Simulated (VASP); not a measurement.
# SiO2 (P-1) in VASP: single point with LDA

Aim: the single point of SiO2 with LDA.

All numbers are computed with VASP 6.6.1; they aren't measurements. Logs are shortened: lines on timing, memory, paths and dates and some standing lists are left out, and cuts for length are marked.

## 1. The cell of the first run

The typed cell holds 12 atoms: a = 8.455 Å, b = 7.477 Å, c = 5.304 Å, α = 82.08°, β = 61.76°, γ = 36.65°.

## 2. Single point, LDA (biaxial strain in the a-b plane: -3.0 %, then relaxed in part)

File INCAR:

```
SYSTEM = SiO2
PREC = Accurate ; ENCUT = 520
EDIFF = 1E-6 ; ISMEAR = 0
SIGMA = 0.02 ; LREAL = .FALSE.
LASPH = .TRUE. ; NELM = 100
ALGO = Normal ; ISIF = 2
LWAVE = .FALSE. ; LCHARG = .TRUE.
LELF = .TRUE. ; LVHAR = .TRUE.
NBANDS = 44
```

File KPOINTS:

```
Automatic mesh
0
G
  6 6 6
  0 0 0
```

File POSCAR:

```
SiO2
1.0
    0.0467953173      4.5810222435      7.1065169973
    2.3062970687      0.0146653888      7.1120918060
    2.4910640260      4.6828859221     -0.0487511120
Si O
4 8
Direct
    0.5663424871      0.5608465072      0.9320670279
    0.3040288062      0.3158322914      0.6980580460
    0.6836575129      0.6891534928      0.3179329721
    0.9459711938      0.9341677086      0.5519419540
    0.6250000000      0.1250000000      0.6250000000
    0.6250000000      0.6250000000      0.1250000000
    0.6250000000      0.6250000000      0.6250000000
    0.1250000000      0.6250000000      0.6250000000
    0.1853096687      0.8123870503      0.1782806614
    0.8383362606      0.1702147581      0.7981209160
    0.4116637394      0.0797852419      0.4518790840
    0.0646903313      0.4376129497      0.0717193386
```

Potentials or basis: VASP PAW LDA potentials, release 64 (Si, O).

Run with:

```console
> cat potpaw_LDA.64/Si/POTCAR potpaw_LDA.64/O/POTCAR > POTCAR
> mpirun -np 1 vasp_std > vasp.out
```

OUTCAR:

```text
SYSTEM = SiO2
   PREC = Accurate
   ENCUT = 520
   EDIFF = 1E-6
   ISMEAR = 0
   LREAL = .FALSE.
   LASPH = .TRUE.
   NELM = 100
   ISIF = 2

 ion  position               nearest neighbor table
   1  0.566  0.561  0.932-   6 1.59   7 1.59  10 1.60   9 1.61   4 2.94   4 2.97
   2  0.304  0.316  0.698-   8 1.57   5 1.58  11 1.61  12 1.61   3 2.94   3 2.97   4 3.15
   3  0.684  0.689  0.318-   6 1.59   7 1.59  11 1.60  12 1.61   2 2.94   2 2.97
   4  0.946  0.934  0.552-   8 1.57   5 1.58  10 1.61   9 1.61   1 2.94   1 2.97   2 3.15
   5  0.625  0.125  0.625-   2 1.58   4 1.58
   6  0.625  0.625  0.125-   1 1.59   3 1.59
   7  0.625  0.625  0.625-   1 1.59   3 1.59
   8  0.125  0.625  0.625-   2 1.57   4 1.57
   9  0.185  0.812  0.178-   1 1.61   4 1.61
  10  0.838  0.170  0.798-   1 1.60   4 1.61
  11  0.412  0.080  0.452-   3 1.60   2 1.61
  12  0.065  0.438  0.072-   3 1.61   2 1.61

  Warning from LATTYP: Got some problem with cell dimensions!
  Tried to take original basis but could not verify dimensions!
  LATTYP: Found a triclinic cell.
 ALAT       =     8.6881549883
 B/A-ratio  =     0.5469735420
 C/A-ratio  =     0.9731879532
 COS(alpha) =     0.0111818028
 COS(beta)  =     0.2950145869
 COS(gamma) =     0.8468628408

  Lattice vectors:

 A1 = (  -7.2416298034,  -4.7994149895,   0.0919274153)
 A2 = (  -4.7505657774,  -0.1165290674,   0.0431763033)
 A3 = (  -0.0467953173,  -4.5810222435,  -7.1065169973)

Analysis of symmetry for initial positions (statically):
=====================================================================
 Subroutine PRICEL returns:
 Original cell was already a primitive cell.

 Routine SETGRP: Setting up the symmetry group for a
 triclinic supercell.

 Subroutine GETGRP returns: Found  2 space group operations
 (whereof  1 operations were pure point group operations)
 out of a pool of  2 trial point group operations.

The static configuration has the point symmetry C_1 .
 The point group associated with its full space group is S_2 .

Analysis of symmetry for dynamics (positions and initial velocities):
=====================================================================
 Subroutine PRICEL returns:
 Original cell was already a primitive cell.

 Routine SETGRP: Setting up the symmetry group for a
 triclinic supercell.

 Subroutine GETGRP returns: Found  2 space group operations
 (whereof  1 operations were pure point group operations)
 out of a pool of  2 trial point group operations.

The dynamic configuration has the point symmetry C_1 .
 The point group associated with its full space group is S_2 .

 Subroutine INISYM returns: Found  2 space group operations
 (whereof  1 operations are pure point group operations),
 and found     1 'primitive' translations

----------------------------------------------------------------------------------------

                                     Primitive cell

  volume of cell :     156.6087

  direct lattice vectors                    reciprocal lattice vectors
     0.046795317  4.581022243  7.106516997    -0.212669148  0.113844988  0.068729238
     2.306297069  0.014665389  7.112091806     0.213923924 -0.113052947  0.071467841
     2.491064026  4.682885922 -0.048751112     0.207373153  0.102528986 -0.067458033

  length of vectors
     8.455207770  7.476701887  5.304450698     0.250823755  0.252293611  0.240969715

  position of ions in fractional coordinates (direct lattice)
     0.566342487  0.560846507  0.932067028
     0.304028806  0.315832291  0.698058046
     0.683657513  0.689153493  0.317932972
     0.945971194  0.934167709  0.551941954
     0.625000000  0.125000000  0.625000000
     0.625000000  0.625000000  0.125000000
     0.625000000  0.625000000  0.625000000
     0.125000000  0.625000000  0.625000000
     0.185309669  0.812387050  0.178280661
     0.838336261  0.170214758  0.798120916
     0.411663739  0.079785242  0.451879084
     0.064690331  0.437612950  0.071719339

  ion indices of the primitive-cell ions
   primitive index   ion index
                 1           1
                 2           2
                 3           3
                 4           4
                 5           5
                 6           6
                 7           7
                 8           8
                 9           9
                10          10
                11          11
                12          12

----------------------------------------------------------------------------------------

 KPOINTS: Automatic mesh

Automatic generation of k-mesh.
 Grid dimensions read from file:
 generate k-points for:    6    6    6

 Generating k-lattice:

  Cartesian coordinates                     Fractional coordinates (reciprocal lattice)
    -0.035444858  0.018974165  0.011454873     0.166666667 -0.000000000 -0.000000000
     0.035653987 -0.018842158  0.011911307     0.000000000  0.166666667 -0.000000000
     0.034562192  0.017088164 -0.011243005    -0.000000000 -0.000000000  0.166666667

  Length of vectors
     0.041803959  0.042048935  0.040161619

  Shift w.r.t. Gamma in fractional coordinates (k-lattice)
     0.000000000  0.000000000  0.000000000

 Subroutine IBZKPT returns following result:
 ===========================================

 Found    112 irreducible k-points:

 Following reciprocal coordinates:
            Coordinates               Weight
  0.000000  0.000000  0.000000      1.000000
  0.166667  0.000000  0.000000      2.000000
  0.333333  0.000000  0.000000      2.000000
  0.500000  0.000000  0.000000      1.000000
  0.000000  0.166667 -0.000000      2.000000
  0.166667  0.166667 -0.000000      2.000000
[... 16 lines left out ...]
  0.333333  0.000000  0.166667      2.000000
  0.500000  0.000000  0.166667      2.000000
 [... further k-points ...]
   k-points           NKPTS =    112   k-points in BZ     NKDIM =    112   number of bands    NBANDS=     44
   number of dos      NEDOS =    301   number of ions     NIONS =     12
   total plane-waves  NPLWV = 143360
   dimension x,y,z NGX =    64 NGY =   56 NGZ =   40
   dimension x,y,z NGXF=   128 NGYF=  112 NGZF=   80
   ions per type =               4   8
   NGX,Y,Z   is equivalent  to a cutoff of  12.58, 12.45, 12.54 a.u.
   NGXF,Y,Z  is equivalent  to a cutoff of  25.17, 24.90, 25.07 a.u.
 SYSTEM =  SiO2
   PREC   = accura    normal or accurate (medium, high low for compatibility)
   ISTART =      0    job   : 0-new  1-cont  2-samecut
   ICHARG =      2    charge: 1-file 2-atom 10-const
   ISPIN  =      1    spin polarized calculation?
   LNONCOLLINEAR =      F non collinear calculations
   LSORBIT =      F    spin-orbit coupling
   LASPH  =      T    aspherical Exc in radial PAW
   ENCUT  =  520.0 eV  38.22 Ry    6.18 a.u.  15.72 13.90  9.86*2*pi/ulx,y,z
   NELM   =    100;   NELMIN=  2; NELMDL= -5     # of ELM steps
   EDIFF  = 0.1E-05   stopping-criterion for ELM
   LREAL  =      F    real-space projection
[... 7 lines left out ...]
   TEBEG  =    0.0;   TEEND  =   0.0 temperature during run
   PSTRESS=    0.0 pullay stress
   NELECT =      64.0000    total number of electrons
   NUPDOWN=      -1.0000    fix difference up-down
   EMIN   =  10.00;   EMAX   =-10.00  energy-range for DOS
   EFERMI =   0.00;   METHOD = LEGACY
   ISMEAR =     0;   SIGMA  =   0.02  broadening in eV -4-tet -1-fermi 0-gaus
   EFERMI_NEDOS =   21; number of points for ismear=-14 and -15
   IALGO  =     38    algorithm
   IMIX   =      4    mixing-type and parameters
     AMIX     =   0.40;   BMIX     =  1.00
     AMIX_MAG =   1.60;   BMIX_MAG =  1.00
  volume/ion in A,a.u.               =      13.05        88.07
  Fermi-wavevector in a.u.,A,eV,Ry     =   1.214869  2.295770 20.080940  1.475907
  Thomas-Fermi vector in A             =   2.350275
   LORBIT       =      0    0 simple, 1 ext, 2 COOP (PROOUT), +10 PAW based schemes
   GGA     = CA    functional components
   LHFCALC =     F    Hartree Fock is set to
   AEXX    =    0.0000 exact exchange contribution
   IVDW    =     0    specifies the selected vdW correction
   LEPSILON=     F    determine dielectric tensor
   LRPA    =     F    only Hartree local field effects (RPA)
 non-spin polarized calculation
 Gauss-broadening in eV      SIGMA  =   0.02
  energy-cutoff  :      520.00
  volume of cell :      156.61
 maximum number of plane-waves:      4244
   NGX = 31   NGY = 27   NGZ = 19

 number of electron      63.9999997 magnetization

 Free energy of the ion-electron system (eV)
  ---------------------------------------------------
  ext. energy  EPLUGINS =         0.00000000
  ---------------------------------------------------
  free energy    TOTEN  =      -103.48474515 eV

  energy without entropy =     -103.48474515  energy(sigma->0) =     -103.48474515

 E-fermi :   0.7115     XC(G=0):  -9.5212

 val. band max:        0.6010799489   @ k =   0.0000   0.0000   0.0000
 cond. band min:       6.1967621110   @ k =   0.0000   0.0000   0.0000
 fundamental gap:      5.5956821621
 Fermi energy:         0.7114543062

 k-point     1 :       0.0000    0.0000    0.0000
  band No.  band energies     occupation
      1     -18.7920      2.00000
      2     -17.7759      2.00000
      3     -17.7424      2.00000
      4     -16.6872      2.00000
      5     -16.5201      2.00000
      6     -16.5076      2.00000
[... 36 lines left out ...]
     43      12.2807      0.00000
     44      12.9425      0.00000

 k-point     2 :       0.1667    0.0000    0.0000
  band No.  band energies     occupation
      1     -18.6948      2.00000
      2     -17.8841      2.00000
      3     -17.6133      2.00000
      4     -16.7307      2.00000
      5     -16.5985      2.00000
      6     -16.5287      2.00000
[... 36 lines left out ...]
     43      12.1289      0.00000
     44      12.4140      0.00000

 k-point     3 :       0.3333    0.0000    0.0000
  band No.  band energies     occupation
      1     -18.4448      2.00000
      2     -17.9242      2.00000
      3     -17.5615      2.00000
      4     -17.0329      2.00000
      5     -16.6759      2.00000
      6     -16.5268      2.00000
[... 976 lines left out ...]
     43      12.4199      0.00000
     44      12.4694      0.00000

 k-point    24 :       0.5000    0.0000    0.1667
  band No.  band energies     occupation
      1     -18.3278      2.00000
      2     -17.8872      2.00000
      3     -17.6569      2.00000
      4     -17.1469      2.00000
      5     -16.6598      2.00000
      6     -16.5214      2.00000
[... 36 lines left out ...]
     43      11.9823      0.00000
     44      12.2717      0.00000

 [... further k-points ...]
[... 5 lines left out ...]
  --------------------------------------------------------------------------------------
  -------------------------------------------------------------------------------------
  Total        2.6426827      5.4311701      5.8316931     -2.5100663     -0.2902994      1.8412589
  in kB       27.0358380     55.5633245     59.6608559    -25.6791123     -2.9698944     18.8369103
  external PRESSURE =      47.4200061 kB  Pullay stress =       0.0000000 kB

 VOLUME and BASIS-vectors are now :
 -----------------------------------------------------------------------------
  energy-cutoff  :      520.00
  volume of cell :      156.61
      direct lattice vectors                 reciprocal lattice vectors
     0.046795317  4.581022243  7.106516997    -0.212669148  0.113844988  0.068729238
     2.306297069  0.014665389  7.112091806     0.213923924 -0.113052947  0.071467841
     2.491064026  4.682885922 -0.048751112     0.207373153  0.102528986 -0.067458033

 POSITION                                       TOTAL-FORCE (eV/Angst)
 -----------------------------------------------------------------------------------
      3.64182      6.96742      7.96808         0.004035     -0.002734      0.038453
      2.48154      4.66632      4.37278         0.005707      0.002874      0.031141
      2.41338      4.63080      9.74425        -0.004035      0.002734     -0.038453
      3.57366      6.93190     13.33954        -0.005707     -0.002874     -0.031141
      1.87445      5.79178      5.30012        -0.000000      0.000000      0.000000
      1.78207      3.45767      8.88054        -0.000000      0.000000      0.000000
      3.02760      5.79911      8.85616        -0.000000      0.000000      0.000000
      3.00420      3.50860      5.30290        -0.000000      0.000000      0.000000
      2.32639      1.69569      7.08599         0.001386     -0.037363     -0.001581
      2.41997      7.58044      7.12932        -0.005649      0.040333      0.003124
      1.32893      4.00311      3.47091         0.005649     -0.040333     -0.003124
      1.19095      0.63862      3.56857        -0.001386      0.037363      0.001581
 -----------------------------------------------------------------------------------
    total drift:                               -0.000000     -0.000000      0.000000

  FREE ENERGIE OF THE ION-ELECTRON SYSTEM (eV)
  ---------------------------------------------------
  free  energy   TOTEN  =      -103.4847451517 eV

  energy  without entropy=     -103.4847451517  energy(sigma->0) =     -103.48474515
```

It took 7.8 min on 1 thread of Intel Xeon 6975P-C (Granite Rapids), shared host; peak memory 0.65 GiB.

What came out:

* Free energy: -103.4847 eV
* Pressure: 4.7 GPa
* Largest force: 0.041 eV/Å
* Band gap on the k mesh: 5.60 eV, direct

Forces on the atoms (eV/Å):
```
Si   0.004 -0.003  0.038
Si   0.006  0.003  0.031
Si  -0.004  0.003 -0.038
Si  -0.006 -0.003 -0.031
O    0.000  0.000  0.000
O    0.000  0.000  0.000
O    0.000  0.000  0.000
O    0.000  0.000  0.000
O    0.001 -0.037 -0.002
O   -0.006  0.040  0.003
O    0.006 -0.040 -0.003
O   -0.001  0.037  0.002
```

Levels at points of the mesh, in eV from the valence-band top:
| k point | band 29 | band 30 | band 31 | band 32 | band 33 | band 34 | band 35 | band 36 |
| --- | --- | --- | --- | --- | --- | --- | --- | --- |
| (0.00, 0.00, 0.00) | -0.65 | -0.42 | -0.05 | 0.00 | 5.60 | 8.09 | 8.41 | 8.50 |
| (0.50, 0.00, 0.00) | -0.68 | -0.61 | -0.43 | -0.29 | 8.00 | 8.71 | 8.87 | 9.49 |
| (0.00, 0.50, 0.00) | -0.65 | -0.62 | -0.45 | -0.24 | 8.00 | 8.63 | 9.02 | 9.37 |
| (0.50, 0.50, 0.00) | -0.79 | -0.69 | -0.27 | -0.10 | 6.73 | 6.86 | 8.49 | 8.84 |
| (0.00, 0.00, 0.50) | -0.64 | -0.51 | -0.35 | -0.16 | 8.12 | 8.55 | 9.17 | 9.50 |
| (0.50, 0.00, 0.50) | -0.96 | -0.92 | -0.37 | -0.36 | 7.63 | 7.80 | 9.25 | 9.48 |
| (0.00, 0.50, 0.50) | -0.98 | -0.96 | -0.22 | -0.11 | 8.07 | 8.07 | 8.89 | 8.95 |
| (0.50, 0.50, 0.50) | -0.63 | -0.60 | -0.36 | -0.19 | 8.11 | 8.69 | 9.33 | 9.49 |

Caveat: the cell differs from its parent crystal (biaxial strain in the a-b plane: -3.0 %, then relaxed in part). A k mesh can miss the band edges.
